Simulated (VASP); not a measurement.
# Na in VASP: single point with PBE

Aim: the single point of Na with PBE.

All numbers are computed with VASP 6.6.1; they aren't measurements. Logs are shortened: lines on timing, memory, paths and dates and some standing lists are left out, and cuts for length are marked.

## 1. The cell of the first run

The cell holds a sublattice, 1 atom: a = 8.507 Å, b = 8.507 Å, c = 8.507 Å, α = 60.00°, β = 60.00°, γ = 60.00°.

## 2. Single point, PBE

File INCAR:

```
SYSTEM = Na
ALGO = Normal
EDIFF = 1E-6
ENCUT = 400
GGA = PE
GGA_COMPAT = .False.
ISIF = 2
ISMEAR = 0
LASPH = .True.
LCHARG = .True.
LELF = .True.
LREAL = .False.
LVHAR = .True.
LWAVE = .False.
NBANDS = 10
NELM = 120
PREC = Accurate
SIGMA = 0.1
```

File KPOINTS:

```
k-points
0
Gamma
  4 4 4
  0 0 0
```

File POSCAR:

```
Na
1.0
    0.0000000000      6.0151950000      6.0151950000
    6.0151950000      0.0000000000      6.0151950000
    6.0151950000      6.0151950000      0.0000000000
Na
1
Direct
    0.5000000000      0.5000000000      0.5000000000
```

Potentials or basis: VASP PAW PBE potentials, release 64 (Na_pv).

Launch:

```bash
$ cat potpaw_PBE.64/Na_pv/POTCAR > POTCAR
$ mpirun -np 1 vasp_std > vasp.out
```

OUTCAR:

```text
SYSTEM = Na
   EDIFF = 1E-6
   ENCUT = 400
   GGA = PE
   ISIF = 2
   ISMEAR = 0
   LASPH = .True.
   LREAL = .False.
   NELM = 120
   PREC = Accurate

 ion  position               nearest neighbor table
   1  0.500  0.500  0.500-

  LATTYP: Found a face centered cubic cell.
 ALAT       =    12.0303900000

  Lattice vectors:

 A1 = (   0.0000000000,   6.0151950000,   6.0151950000)
 A2 = (   6.0151950000,   0.0000000000,   6.0151950000)
 A3 = (   6.0151950000,   6.0151950000,   0.0000000000)

Analysis of symmetry for initial positions (statically):
=====================================================================
 Subroutine PRICEL returns:
 Original cell was already a primitive cell.

 Routine SETGRP: Setting up the symmetry group for a
 face centered cubic supercell.

 Subroutine GETGRP returns: Found 48 space group operations
 (whereof 48 operations were pure point group operations)
 out of a pool of 48 trial point group operations.

The static configuration has the point symmetry O_h .

Analysis of symmetry for dynamics (positions and initial velocities):
=====================================================================
 Subroutine PRICEL returns:
 Original cell was already a primitive cell.

 Routine SETGRP: Setting up the symmetry group for a
 face centered cubic supercell.

 Subroutine GETGRP returns: Found 48 space group operations
 (whereof 48 operations were pure point group operations)
 out of a pool of 48 trial point group operations.

The dynamic configuration has the point symmetry O_h .

 Subroutine INISYM returns: Found 48 space group operations
 (whereof 48 operations are pure point group operations),
 and found     1 'primitive' translations

----------------------------------------------------------------------------------------

                                     Primitive cell

  volume of cell :     435.2904

  direct lattice vectors                    reciprocal lattice vectors
     0.000000000  6.015195000  6.015195000    -0.083122825  0.083122825  0.083122825
     6.015195000  0.000000000  6.015195000     0.083122825 -0.083122825  0.083122825
     6.015195000  6.015195000  0.000000000     0.083122825  0.083122825 -0.083122825

  length of vectors
     8.506770349  8.506770349  8.506770349     0.143972956  0.143972956  0.143972956

  position of ions in fractional coordinates (direct lattice)
     0.500000000  0.500000000  0.500000000

  ion indices of the primitive-cell ions
   primitive index   ion index
                 1           1

----------------------------------------------------------------------------------------

 KPOINTS: k-points

Automatic generation of k-mesh.
 Grid dimensions read from file:
 generate k-points for:    4    4    4

 Generating k-lattice:

  Cartesian coordinates                     Fractional coordinates (reciprocal lattice)
    -0.020780706  0.020780706  0.020780706     0.250000000  0.000000000  0.000000000
     0.020780706 -0.020780706  0.020780706     0.000000000  0.250000000  0.000000000
     0.020780706  0.020780706 -0.020780706     0.000000000  0.000000000  0.250000000

  Length of vectors
     0.035993239  0.035993239  0.035993239

  Shift w.r.t. Gamma in fractional coordinates (k-lattice)
     0.000000000  0.000000000  0.000000000

 Subroutine IBZKPT returns following result:
 ===========================================

 Found      8 irreducible k-points:

 Following reciprocal coordinates:
            Coordinates               Weight
  0.000000  0.000000  0.000000      1.000000
  0.250000  0.000000  0.000000      8.000000
  0.500000  0.000000  0.000000      4.000000
  0.250000  0.250000  0.000000      6.000000
  0.500000  0.250000  0.000000     24.000000
 -0.250000  0.250000  0.000000     12.000000
  0.500000  0.500000  0.000000      3.000000
 -0.250000  0.500000  0.250000      6.000000
   k-points           NKPTS =      8   k-points in BZ     NKDIM =      8   number of bands    NBANDS=     10
   number of dos      NEDOS =    301   number of ions     NIONS =      1
   total plane-waves  NPLWV = 175616
   dimension x,y,z NGX =    56 NGY =   56 NGZ =   56
   dimension x,y,z NGXF=   112 NGYF=  112 NGZF=  112
   ions per type =               1
   NGX,Y,Z   is equivalent  to a cutoff of  10.94, 10.94, 10.94 a.u.
   NGXF,Y,Z  is equivalent  to a cutoff of  21.89, 21.89, 21.89 a.u.
 SYSTEM =  Na
   PREC   = accura    normal or accurate (medium, high low for compatibility)
   ISTART =      0    job   : 0-new  1-cont  2-samecut
   ICHARG =      2    charge: 1-file 2-atom 10-const
   ISPIN  =      1    spin polarized calculation?
   LNONCOLLINEAR =      F non collinear calculations
   LSORBIT =      F    spin-orbit coupling
   LASPH  =      T    aspherical Exc in radial PAW
   ENCUT  =  400.0 eV  29.40 Ry    5.42 a.u.  13.87 13.87 13.87*2*pi/ulx,y,z
   NELM   =    120;   NELMIN=  2; NELMDL= -5     # of ELM steps
   EDIFF  = 0.1E-05   stopping-criterion for ELM
   LREAL  =      F    real-space projection
   EDIFFG = 0.1E-04   stopping-criterion for IOM
   NSW    =      0    number of steps for IOM
   IBRION =     -1    ionic relax: 0-MD 1-quasi-New 2-CG
   NFREE  =      0    steps in history (QN), initial steepest desc. (CG)
   ISIF   =      2    stress and relaxation
   ISYM   =      2    0-nonsym 1-usesym 2-fastsym
   POTIM  = 0.5000    time-step for ionic-motion
   TEBEG  =    0.0;   TEEND  =   0.0 temperature during run
   PSTRESS=    0.0 pullay stress
   NELECT =       7.0000    total number of electrons
   NUPDOWN=      -1.0000    fix difference up-down
   EMIN   =  10.00;   EMAX   =-10.00  energy-range for DOS
   EFERMI =   0.00;   METHOD = LEGACY
   ISMEAR =     0;   SIGMA  =   0.10  broadening in eV -4-tet -1-fermi 0-gaus
   EFERMI_NEDOS =   21; number of points for ismear=-14 and -15
   IALGO  =     38    algorithm
   IMIX   =      4    mixing-type and parameters
     AMIX     =   0.40;   BMIX     =  1.00
     AMIX_MAG =   1.60;   BMIX_MAG =  1.00
  volume/ion in A,a.u.               =     435.29      2937.48
  Fermi-wavevector in a.u.,A,eV,Ry     =   0.413220  0.780872  2.323203  0.170751
  Thomas-Fermi vector in A             =   1.370706
   LORBIT       =      0    0 simple, 1 ext, 2 COOP (PROOUT), +10 PAW based schemes
   GGA     = PE    functional components
   LHFCALC =     F    Hartree Fock is set to
   AEXX    =    0.0000 exact exchange contribution
   IVDW    =     0    specifies the selected vdW correction
   LEPSILON=     F    determine dielectric tensor
   LRPA    =     F    only Hartree local field effects (RPA)
 non-spin polarized calculation
 Gauss-broadening in eV      SIGMA  =   0.10
  energy-cutoff  :      400.00
  volume of cell :      435.29
 maximum number of plane-waves:      7954
   NGX = 27   NGY = 27   NGZ = 27

 number of electron       6.9999998 magnetization

 Free energy of the ion-electron system (eV)
  ---------------------------------------------------
  ext. energy  EPLUGINS =         0.00000000
  ---------------------------------------------------
  free energy    TOTEN  =        -0.09559612 eV

  energy without entropy =       -0.05437895  energy(sigma->0) =       -0.07498754

 E-fermi :  -2.3760     XC(G=0):  -2.0538

 val. band max:       -2.3776796055   @ k =   0.5000   0.0000   0.0000
 cond. band min:      -2.3440132753   @ k =   0.5000   0.2500   0.0000
 fundamental gap:      0.0336663302
 Fermi energy:        -2.3759882888

 k-point     1 :       0.0000    0.0000    0.0000
  band No.  band energies     occupation
      1     -28.3715      2.00000
      2     -28.3715      2.00000
      3     -28.3715      2.00000
      4      -2.6001      1.99847
      5       0.2443      0.00000
      6       0.2443      0.00000
      7       0.2443      0.00000
      8       0.4588      0.00000
      9       1.5172      0.00000
     10       1.5172      0.00000

 k-point     2 :       0.2500    0.0000    0.0000
  band No.  band energies     occupation
      1     -28.3716      2.00000
      2     -28.3716      2.00000
      3     -28.3716      2.00000
      4      -2.5025      1.92640
      5      -0.4884      0.00000
      6       0.1677      0.00000
      7       0.1677      0.00000
      8       0.7927      0.00000
      9       1.5687      0.00000
     10       1.5687      0.00000

 k-point     3 :       0.5000    0.0000    0.0000
  band No.  band energies     occupation
      1     -28.3717      2.00000
      2     -28.3717      2.00000
      3     -28.3716      2.00000
      4      -2.3777      1.01908
      5      -0.8933      0.00000
      6       0.1091      0.00000
      7       0.1091      0.00000
      8       0.6902      0.00000
      9       1.3947      0.00000
     10       1.3947      0.00000

 k-point     4 :       0.2500    0.2500    0.0000
  band No.  band energies     occupation
      1     -28.3716      2.00000
      2     -28.3716      2.00000
      3     -28.3716      2.00000
      4      -2.4701      1.81667
      5      -0.4440      0.00000
      6      -0.0088      0.00000
      7      -0.0088      0.00000
      8       0.9340      0.00000
      9       0.9718      0.00000
     10       1.6729      0.00000

 k-point     5 :       0.5000    0.2500    0.0000
  band No.  band energies     occupation
      1     -28.3716      2.00000
      2     -28.3716      2.00000
      3     -28.3716      2.00000
      4      -2.3440      0.65113
      5      -0.7394      0.00000
      6      -0.3323      0.00000
      7      -0.0596      0.00000
      8       0.7813      0.00000
      9       1.3353      0.00000
     10       1.7062      0.00000

 k-point     6 :      -0.2500    0.2500    0.0000
  band No.  band energies     occupation
      1     -28.3716      2.00000
      2     -28.3716      2.00000
      3     -28.3716      2.00000
      4      -2.3863      1.11601
      5      -0.6666      0.00000
      6      -0.3622      0.00000
      7       0.0930      0.00000
      8       1.0199      0.00000
      9       1.4865      0.00000
     10       1.5520      0.00000

 k-point     7 :       0.5000    0.5000    0.0000
  band No.  band energies     occupation
      1     -28.3716      2.00000
      2     -28.3716      2.00000
      3     -28.3716      2.00000
      4      -2.3038      0.30727
      5      -0.7845      0.00000
      6      -0.1806      0.00000
      7      -0.1806      0.00000
      8       0.4756      0.00000
      9       0.7248      0.00000
     10       2.6438      0.00000

 k-point     8 :      -0.2500    0.5000    0.2500
  band No.  band energies     occupation
      1     -28.3716      2.00000
      2     -28.3716      2.00000
      3     -28.3716      2.00000
      4      -2.2994      0.27883
      5      -0.5687      0.00000
      6      -0.5687      0.00000
      7      -0.3490      0.00000
      8       1.1060      0.00000
      9       1.5456      0.00000
     10       1.5456      0.00000

------------------------ aborting loop because EDIFF is reached ----------------------------------------

  FORCE on cell =-STRESS in cart. coord.  units (eV):
  Direction    XX          YY          ZZ          XY          YZ          ZX
  --------------------------------------------------------------------------------------
  -------------------------------------------------------------------------------------
  Total       -0.1596918     -0.1596918     -0.1596918      0.0000000      0.0000000     -0.0000000
  in kB       -0.5877792     -0.5877792     -0.5877792      0.0000000      0.0000000     -0.0000000
  external PRESSURE =      -0.5877792 kB  Pullay stress =       0.0000000 kB

 VOLUME and BASIS-vectors are now :
 -----------------------------------------------------------------------------
  energy-cutoff  :      400.00
  volume of cell :      435.29
      direct lattice vectors                 reciprocal lattice vectors
     0.000000000  6.015195000  6.015195000    -0.083122825  0.083122825  0.083122825
     6.015195000  0.000000000  6.015195000     0.083122825 -0.083122825  0.083122825
     6.015195000  6.015195000  0.000000000     0.083122825  0.083122825 -0.083122825

 POSITION                                       TOTAL-FORCE (eV/Angst)
 -----------------------------------------------------------------------------------
      6.01520      6.01520      6.01520        -0.000000     -0.000000      0.000000
 -----------------------------------------------------------------------------------
    total drift:                                0.000000      0.000000      0.000000

  FREE ENERGIE OF THE ION-ELECTRON SYSTEM (eV)
  ---------------------------------------------------
  free  energy   TOTEN  =        -0.0955961223 eV

  energy  without entropy=       -0.0543789533  energy(sigma->0) =       -0.07498754
```

Wall time 29 s (1 thread of AMD EPYC 7R43 (Zen 3), shared host); peak memory 0.36 GiB.

What came out:

- Free energy: -0.0956 eV
- Pressure: -0.1 GPa
- Band gap on the k mesh: zero (an odd number of electrons rules out a gap without spin polarisation)

The gap in the log of VASP goes by the Fermi energy; the results here count the filled bands.